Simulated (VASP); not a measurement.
Write the native input for VASP 6.6.1 that does the following.

```
Task                   : single point
Functional             : RPBE
Potentials or basis    : VASP PAW PBE potentials, release 64 (Co)
Cutoff                 : 520 eV
k mesh                 : 12 × 12 × 17
Occupations            : fermi-dirac, width 0.1 eV
Spin                   : no spin polarisation
Dipole correction      : no
Further INCAR settings : ALGO = Normal; EDIFF = 1e-06; NBANDS = 20
```

The structure of Co lies in POSCAR:

```
Co
1.0
    3.9927169426      0.0000000000      0.0000000000
   -1.9963584713      3.4577943024      0.0000000000
    0.0000000000      0.0000000000      2.4485154778
Co
3
Direct
    0.0000000000      0.0000000000      0.0000000000
    0.3333333333      0.6666666667      0.5000000000
    0.6666666667      0.3333333333      0.5000000000
```

This cell differs from its parent crystal: volume scaled by 1.04.

One way to write it, as run:

INCAR

```
SYSTEM = Co
PREC     = Accurate       ! precision mode
ENCUT    = 520            ! plane-wave cutoff, eV
EDIFF    = 1E-6           ! SCF threshold, eV
ISMEAR   = -1             ! smearing method
SIGMA    = 0.1            ! smearing width, eV
LREAL    = .False.        ! projectors in reciprocal space
LASPH    = .True.         ! aspherical terms in the spheres
NELM     = 100            ! most SCF steps
ALGO     = Normal         ! electronic algorithm
ISIF     = 2              ! what is computed and relaxed
LWAVE    = .False.        ! write WAVECAR
LCHARG   = .False.        ! write CHGCAR
GGA      = RP             ! functional
NBANDS   = 20             ! bands
```

KPOINTS

```
regular mesh
0
Gamma
  12 12 17
  0 0 0
```

Potentials or basis: VASP PAW PBE potentials, release 64 (Co).

The run is started by

```sh
$ cat potpaw_PBE.64/Co/POTCAR > POTCAR
$ mpirun -np 1 vasp_std > vasp.out
```

It gave:

| Quantity | Value |
| --- | --- |
| Pressure | -8.0 GPa |

Caveat: the PAW data sets were made with another functional, which shifts forces and pressure a little; the run has no spin polarisation.

It took 45 s on 1 thread of Intel(R) Xeon(R) 6975P-C (Granite Rapids), on a shared host, peak memory 0.21 GiB.
